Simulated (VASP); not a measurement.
Here is a VASP 6.6.1 calculation.

INCAR

```
PREC = Accurate
ENCUT = 520
EDIFF = 1E-6
ISMEAR = 0
SIGMA = 0.1
LREAL = F
LASPH = T
NELM = 120
ALGO = Normal
ISIF = 2
LWAVE = F
LCHARG = T
LDIPOL = T
IDIPOL = 3
DIPOL = 0.5 0.5 0.500
GGA = PE
IVDW = 12
LELF = T
LVHAR = T
LVACPOTAV = T
NBANDS = 18
GGA_COMPAT = F
NELMDL = -8
```

KPOINTS

```
Automatic mesh
0
Gamma
  9 9 1
```

Contents of POSCAR:

```
TaO2
1.0
    3.0222872000      0.0000000000      0.0000000000
   -1.5111436000      2.6173774927      0.0000000000
    0.0000000000      0.0000000000     32.0000000000
Ta O
1 2
Direct
    0.0000000000      0.0000000000      0.5000000000
    0.3333333333      0.6666666667      0.5443342045
    0.3333333333      0.6666666667      0.4556657955
```

Potentials or basis: VASP PAW PBE potentials, release 64 (Ta_pv, O).

Launch:

```sh
$ cat potpaw_PBE.64/Ta_pv/POTCAR potpaw_PBE.64/O/POTCAR > POTCAR
$ mpirun -np 1 vasp_std > vasp.out
```

Question: Estimate the dispersion energy per atom.

Answer: -0.132 eV.

Question: Estimate the band gap on the k mesh.

Answer: Zero (an odd number of electrons rules out a gap without spin polarisation).

Forces on the atoms (eV/Å):
```
Ta   0.000  0.000  0.000
O    0.000  0.000 -4.465
O    0.000  0.000  4.465
```

Caveat: spin-orbit coupling is left out, which moves the levels of the heavy elements; an odd number of electrons without spin polarisation forces a metal; a magnetic or distorted state may lie lower.

Timing: the PBE+D3(BJ) single point behind this (3 atoms in its input) took 40 s of wall time on one MPI rank of Intel Xeon 6975P-C (Granite Rapids). The host was shared, so the time is rough.
